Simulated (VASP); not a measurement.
A run of VASP 6.6.1 is set up as follows.

Contents of INCAR:

```
SYSTEM = CuPd
PREC = Accurate
ENCUT = 600
EDIFF = 1E-6
ISMEAR = 0
SIGMA = 0.1
LREAL = .False.
LASPH = .True.
NELM = 120
ALGO = Normal
ISIF = 2
LWAVE = .False.
LCHARG = .False.
NBANDS = 18
GGA_COMPAT = .False.
```

KPOINTS

```
Automatic mesh
0
Gamma
  8 8 4
  0 0 0
```

The input POSCAR:

```
CuPd
1.0
    1.5173270000     -2.1969700000      0.0000000000
    1.5173270000      2.1969700000      0.0000000000
    0.0000000000      0.0000000000      4.1879990000
Cu Pd
1 1
Direct
    0.0000000000      0.0000000000      0.0000000000
    0.5000000000      0.5000000000      0.5000000000
```

Potentials or basis: VASP PAW LDA potentials, release 64 (Cu, Pd).

Command:

```sh
$ cat potpaw_LDA.64/Cu/POTCAR potpaw_LDA.64/Pd/POTCAR > POTCAR
$ mpirun -np 1 vasp_std > vasp.out
```

**Question.** Estimate the pressure.

**Answer.** -13.1 GPa.

**Question.** Estimate the band gap on the k mesh.

**Answer.** Zero (an odd number of electrons rules out a gap without spin polarisation).

Stress tensor (GPa, compression positive):
```
-13.80   0.00   0.00
  0.00 -11.98   0.00
  0.00   0.00 -13.37
```

Caveat: the k points lie up to 0.38 Å⁻¹ apart, too coarse for converged energies and pressures of a metal.

Cost: the LDA single point behind this (2 atoms in its input) took 48 s on one MPI rank of Intel Xeon 8481C. The host was shared, so the time is rough.
